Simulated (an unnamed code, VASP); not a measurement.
## Two plane-wave programs on Be

```xyz
3
Lattice="3.3723 0.0000 0.0000 -1.6861 2.9205 0.0000 0.0000 0.0000 2.0593" Properties=species:S:1:pos:R:3 pbc="T T T"
Be    1.6861    2.9205    2.0593
Be    0.0000    1.9470    1.0296
Be    1.6861    0.9735    1.0296
```

Alike in both runs: task single point; functional LDA; k mesh 12 × 12 × 16; occupations fermi-dirac, width 0.1 eV; no spin polarisation.

|  | VASP | unnamed code |
| --- | --- | --- |
| version | VASP 6.6.1 | unnamed code |
| potentials or method | VASP PAW LDA potentials, release 64 (Be), cutoff 520 eV | plane waves (420 eV) with PAW, scalar-relativistic |
| valence electrons in the cell | 6 | 6 |

The unnamed code gave:

| Property | Result |
| --- | --- |
| pressure (GPa) | 19.5 |
| traceless stress, the component that is largest in VASP (GPa) | -3.22 |

Problem. Estimate VASP's values.

Solution. Pressure (GPa): 20.1; traceless stress, the component that is largest in VASP (GPa): -3.23.

LDA's correlation is that of Perdew and Zunger in VASP and of Perdew and Wang (1992) in the unnamed code.

Run times:

|  | VASP | unnamed code |
| --- | --- | --- |
| wall time | not given | 1 s |
| run on | 1 core | 2 threads |
| processor | Intel Xeon 6975P-C (Granite Rapids) | Intel Xeon Platinum 8259CL (Skylake/Cascade Lake) |
| launch command | `mpirun -np 1 vasp_std > vasp.out` | not recorded |

Each time is that of a single run on a shared host, so it is rough. A time includes anything else that the run computed. The unnamed code was a development build. These times show the scale of the cost.
